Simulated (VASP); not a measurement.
Runs of VASP 6.6.1 on CaO. The structure is that of space group Fm-3m (No. 225), or close to it. The cells are those of the table. 

```csv
task,level,cell,k mesh,cutoff (eV),smearing,gap on the mesh (eV),pressure (GPa)
single point,PBE,"a = 3.416 Å, angles 60.0°, 2 atoms",8 × 8 × 8,520,fermi-dirac 0.02 eV,3.64,0.6
dielectric tensor,r2SCAN,"a = 3.391 Å, angles 60.0°, 2 atoms",8 × 8 × 8,520,gaussian 0.01 eV,4.19,-
relaxation of cell and atoms,r2SCAN,"relaxed from a = 3.416 Å, angles 60.0°, 2 atoms",8 × 8 × 8,600,fermi-dirac 0.02 eV,4.19,0.0
single point,r2SCAN,"a = 3.391 Å, angles 60.0°, 2 atoms",10 × 10 × 10,520,gaussian 0.01 eV,4.19,1.0
single point,r2SCAN,"a = 3.391 Å, angles 60.0°, 2 atoms",8 × 8 × 8,520,fermi-dirac 0.02 eV,4.19,(a)
```

Alike in all rows: potentials or basis VASP PAW PBE potentials, release 64 (Ca_sv, O); no spin polarisation.

Question: Estimate the missing entries.

Answer: (a) 1.1.

Caveats: the PAW data sets were made with another functional, which shifts forces and pressure a little (at least some runs).

A k mesh can miss the band edges.

Time and hardware: 5 timed runs behind this (inputs of 2 atoms) took 11 s to 27 min of wall time each (median 44 s), on one MPI rank of Intel Xeon 6975P-C (Granite Rapids). Among them: PBE single point, 11 s; r2SCAN cell relaxation, 72 s. Each time covers all that its run computed. The hosts were shared with other jobs.
